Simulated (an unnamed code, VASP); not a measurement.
# Yb in VASP and in the unnamed code

The input POSCAR:

```
Yb
1.0
    0.0000000000      2.6096620394      2.6096620394
    2.6096620394      0.0000000000      2.6096620394
    2.6096620394      2.6096620394      0.0000000000
Yb
1
Direct
    0.0000000000      0.0000000000      0.0000000000
```

The input INCAR.step1:

```
PREC = Accurate
ENCUT = 520
ISMEAR = 1
SIGMA = 0.01
LREAL = F
LASPH = T
NELM = 100
NBANDS = 18
GGA = PE
ALGO = Normal
EDIFF = 1E-4
LWAVE = T
LCHARG = F
```

Contents of INCAR.step2:

```
PREC = Accurate
ENCUT = 520
EDIFF = 1E-6
ISMEAR = 1
SIGMA = 0.01
LREAL = F
LASPH = T
NELM = 100
ALGO = Normal
ISIF = 2
LWAVE = F
LCHARG = F
METAGGA = R2SCAN
LMIXTAU = T
NBANDS = 18
ISTART = 1
```

The input KPOINTS:

```
regular mesh
0
Gamma
  10 10 10
```

Input for the unnamed code:

```yaml
crystal:
  lattice:
    - [0.0, 2.6096620394, 2.6096620394]
    - [2.6096620394, 0.0, 2.6096620394]
    - [2.6096620394, 2.6096620394, 0.0]
  atoms:
    - { symbol: Yb, position: [0.0, 0.0, 0.0] }
hamiltonian:
  xc: r2scan
  pseudopotentials:
    kind: paw
    paw:
      Yb: "pseudopotentials/Yb.paw"
basis:
  ecutwfc: 500
  fft_grid_basis: typed
kpoints:
  mp_grid: { grid: [10, 10, 10], shift: [0, 0, 0] }
magnetization:
  spin_polarized: false
scf:
  occupations: { method: methfessel_paxton, width: 0.01 }
  lower_state_search: "off"
output:
  stress: true
```

Alike in both runs: task single point; functional r2SCAN; k mesh 10 × 10 × 10; occupations methfessel-paxton of order 1, width 0.01 eV; no spin polarisation.

|  | VASP | unnamed code |
| --- | --- | --- |
| version | VASP 6.6.1 | unnamed code |
| potentials or method | VASP PAW PBE potentials, release 64 (Yb) | plane waves (500 eV) with PAW, scalar-relativistic |
| plane-wave cutoff (eV) | 520 | 500 |
| valence electrons in the cell | 24 | 24 |

```tsv
	VASP	unnamed code	unnamed code less VASP
pressure (GPa)	-0.6	-0.3	+0.32
```

VASP's potentials were made for PBE, not for r2SCAN. The functional is the same, so the differences come from potentials, cutoffs and numerics.

Spin-orbit coupling is off throughout.

How long it took:

|  | VASP | unnamed code |
| --- | --- | --- |
| wall time | not given | 3 s |
| run on | 1 core | 2 threads |
| processor | Intel Xeon 6975P-C (Granite Rapids) | Arm Neoverse V2 |
| launch command | `mpirun -np 1 vasp_std > vasp.out` | `dft run input.yaml --threads 2 --pin off --max-ram 5120MiB --backend cpu --events-out ev --progress --plain --runs-dir out` |

Each time is that of a single run on a host shared with other jobs, which can slow it. A time includes anything else that the run computed. The unnamed code was a development build.
